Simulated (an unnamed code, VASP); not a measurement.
## Nb in VASP and in the unnamed code

```
Nb
1.0
     2.82906    0.00000    0.00000
    -0.94302    2.66726    0.00000
     0.00000    0.00000   28.53802
Nb
4
Direct
  0.00000 0.00000 0.21025
  0.50000 0.50000 0.28889
  0.00000 0.00000 0.37034
  0.50000 0.50000 0.44918
```

Alike in both runs: task single point; functional PBE; dispersion D3(BJ); k mesh 12 × 12 × 1; occupations methfessel-paxton of order 1, width 0.1 eV; no spin polarisation.

```csv
,VASP,unnamed code
version,VASP 6.6.1,unnamed code
potentials or method,"VASP PAW PBE potentials, release 64 (Nb_sv)","scalar-relativistic, plane waves, PAW"
plane-wave cutoff (eV),400,420
valence electrons in the cell,52,52
```

VASP gave:

```
gap on the k mesh at the Fermi level (eV) : none
rms of the force components (eV/Å)        : 0.023
```

Task: Estimate the unnamed code's values.

Result: gap on the k mesh at the Fermi level (eV): none; rms of the force components (eV/Å): 0.025.

Atom by atom the forces differ by 0.003 eV/Å (rms over components). A gap of «none» marks a metal or a gap that the smearing closes.

Time and hardware:

|  | VASP | unnamed code |
| --- | --- | --- |
| wall time | not given | 4.3 s |
| run on | 1 core | 4 threads |
| processor | AMD EPYC 7R13 | Intel Xeon Platinum 8488C (Sapphire Rapids) |
| launch command | `mpirun -np 1 vasp_std > vasp.out` | `dft run input.yaml --threads 4 --pin off --max-ram 11264MiB --backend cpu --events-out ev --progress --plain --runs-dir out` |

Each time is that of a single run on a shared host, so it is rough. A run may also have computed things that aren't shown. The unnamed code was a development build.
